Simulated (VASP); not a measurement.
Write the native input for VASP 6.6.1 that does the following.

```yaml
Task: single point
Functional: PBE
Potentials_or_basis: VASP PAW PBE potentials, release 64 (Li_sv, Zn, Cl)
Cutoff: 520 eV
k_mesh: 6 × 6 × 6
Occupations: gaussian, width 0.02 eV
Spin: no spin polarisation
Dipole_correction: no
Further_INCAR_settings: ALGO = Normal; EDIFF = 1e-06; NBANDS = 26
```

The structure of LiZnCl3 lies in POSCAR:

```
LiZnCl3
1.0
    4.7386866056      0.0000000000      0.0000000000
    0.0000000000      4.7386866056      0.0000000000
    0.0000000000      0.0000000000      4.7386866056
Li Zn Cl
1 1 3
Direct
    0.5000000000      0.5000000000      0.5000000000
    0.0000000000      0.0000000000      0.0000000000
    0.5000000000      0.0000000000      0.0000000000
    0.0000000000      0.5000000000      0.0000000000
    0.0000000000      0.0000000000      0.5000000000
```

These files were run (other wordings do the same):

INCAR

```
SYSTEM = LiZnCl3
ALGO = Normal ; EDIFF = 1E-6
ENCUT = 520 ; GGA = PE
ISIF = 2 ; ISMEAR = 0
LASPH = .True. ; LCHARG = .False.
LREAL = .False. ; LWAVE = .False.
NBANDS = 26 ; NELM = 60
PREC = Accurate ; SIGMA = 0.02
```

KPOINTS

```
k-points
0
Gamma
  6 6 6
  0 0 0
```

Potentials or basis: VASP PAW PBE potentials, release 64 (Li_sv, Zn, Cl).

Launch:

```sh
$ cat potpaw_PBE.64/Li_sv/POTCAR potpaw_PBE.64/Zn/POTCAR potpaw_PBE.64/Cl/POTCAR > POTCAR
$ mpirun -np 1 vasp_std > vasp.out
```

It gave:

```yaml
Band_gap_on_the_k_mesh: 1.77 eV (least direct gap 2.59 eV)
```

Wall time 17 s on 1 thread of Intel Xeon 8481C (shared host), peak memory 0.23 GiB.
